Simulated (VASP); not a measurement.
**C: single point with PBE**

C:

```
C
1.0
     2.52210    0.00000    0.00000
    -1.26105    2.18420    0.00000
     0.00000    0.00000   12.35570
C
12
Direct
  0.66667 0.33333 0.35417
  0.33333 0.66667 0.85417
  0.66667 0.33333 0.14583
  0.33333 0.66667 0.64583
  0.66667 0.33333 0.47917
  0.33333 0.66667 0.97917
  0.66667 0.33333 0.02083
  0.33333 0.66667 0.52083
  0.00000 0.00000 0.81250
  0.00000 0.00000 0.31250
  0.00000 0.00000 0.68750
  0.00000 0.00000 0.18750
```

```
Program             : VASP 6.6.1
Task                : single point
Functional          : PBE
Potentials or basis : VASP PAW PBE potentials, release 64 (C)
Cutoff              : 600 eV
k mesh              : 12 × 12 × 2
Occupations         : fermi-dirac, width 0.02 eV
Spin                : no spin polarisation
```

```json
{"Pressure": "2.1 GPa", "Largest force": "0.332 eV/Å", "Band gap on the k mesh": "4.38 eV (least direct gap 5.30 eV)"}
```

Forces in eV/Å, atoms in the order of the input:
```
C    0.000  0.000  0.310
C    0.000  0.000  0.310
C    0.000  0.000 -0.310
C    0.000  0.000 -0.310
C    0.000  0.000 -0.027
C    0.000  0.000 -0.027
C    0.000  0.000  0.027
C    0.000  0.000  0.027
C    0.000  0.000  0.332
C    0.000  0.000  0.332
C    0.000  0.000 -0.332
C    0.000  0.000 -0.332
```

Stress tensor (GPa, compression positive):
```
-0.65  0.00  0.00
 0.00 -0.65  0.00
 0.00  0.00  7.52
```

Levels at points of the mesh, in eV from the valence-band top:
| k point | band 20 | band 21 | band 22 | band 23 | band 24 | band 25 | band 26 | band 27 | band 28 | band 29 |
| --- | --- | --- | --- | --- | --- | --- | --- | --- | --- | --- |
| (0.00, 0.00, 0.00) | -0.98 | -0.98 | -0.15 | 0.00 | 0.00 | 5.30 | 5.30 | 5.66 | 6.37 | 6.37 |
| (0.50, 0.00, 0.00) | -4.31 | -4.06 | -4.06 | -3.63 | -2.89 | 4.52 | 5.10 | 5.26 | 5.62 | 6.84 |
| (0.00, 0.00, 0.50) | -1.33 | -0.33 | -0.33 | -0.33 | -0.33 | 5.69 | 5.69 | 5.69 | 5.69 | 6.27 |
| (0.50, 0.00, 0.50) | -4.97 | -3.76 | -3.76 | -3.24 | -3.24 | 4.69 | 4.69 | 5.89 | 5.89 | 6.00 |

Run time: 100 s on 1 thread of Intel Xeon 8481C (shared host), peak memory 0.23 GiB.

Caveat: the stress differs along the axes, from -1 to 8 GPa. A k mesh can miss the band edges.
